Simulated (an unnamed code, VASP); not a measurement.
# Ta in VASP and in the unnamed code

```xyz
2
Lattice="3.2813 0.0000 0.0000 0.0000 3.2813 0.0000 0.0000 0.0000 3.2813" Properties=species:S:1:pos:R:3 pbc="T T T"
Ta    0.0000    0.0000    0.0000
Ta    1.6406    1.6406    1.6406
```

Alike in both runs: task single point; functional PBEsol; k mesh 12 × 12 × 12; occupations fermi-dirac, width 0.08 eV; no spin polarisation.

```csv
,VASP,unnamed code
version,VASP 6.6.1,unnamed code
potentials or method,"VASP PAW PBE potentials, release 64 (Ta_pv)","PAW with the unnamed code's default frozen-core files, scalar-relativistic"
plane-wave cutoff (eV),520,420
valence electrons in the cell,22,26
```

|  | VASP | unnamed code | unnamed code less VASP |
| --- | --- | --- | --- |
| pressure (GPa) | 0.2 | 0.0 | -0.19 |

VASP's potentials were made for PBE, not for PBEsol. VASP's potentials hold 22 valence electrons a cell and the unnamed code's 26, so a difference there can come from the potentials and not from the codes.

Spin-orbit coupling is off throughout.

How long it took:

|  | VASP | unnamed code |
| --- | --- | --- |
| wall time | not given | 1.5 s |
| run on | 1 core | 2 threads |
| processor | Intel Xeon 6975P-C (Granite Rapids) | Arm Neoverse V1 |
| launch command | `mpirun -np 1 vasp_std > vasp.out` | `dft run input.yaml --threads 2 --pin off --max-ram 4096MiB --backend cpu --events-out ev --progress --plain --runs-dir out` |

Each run was timed once on a host shared with other jobs, which can slow it. A run may also have computed things that aren't shown. The unnamed code was a development build. These times show the scale of the cost.
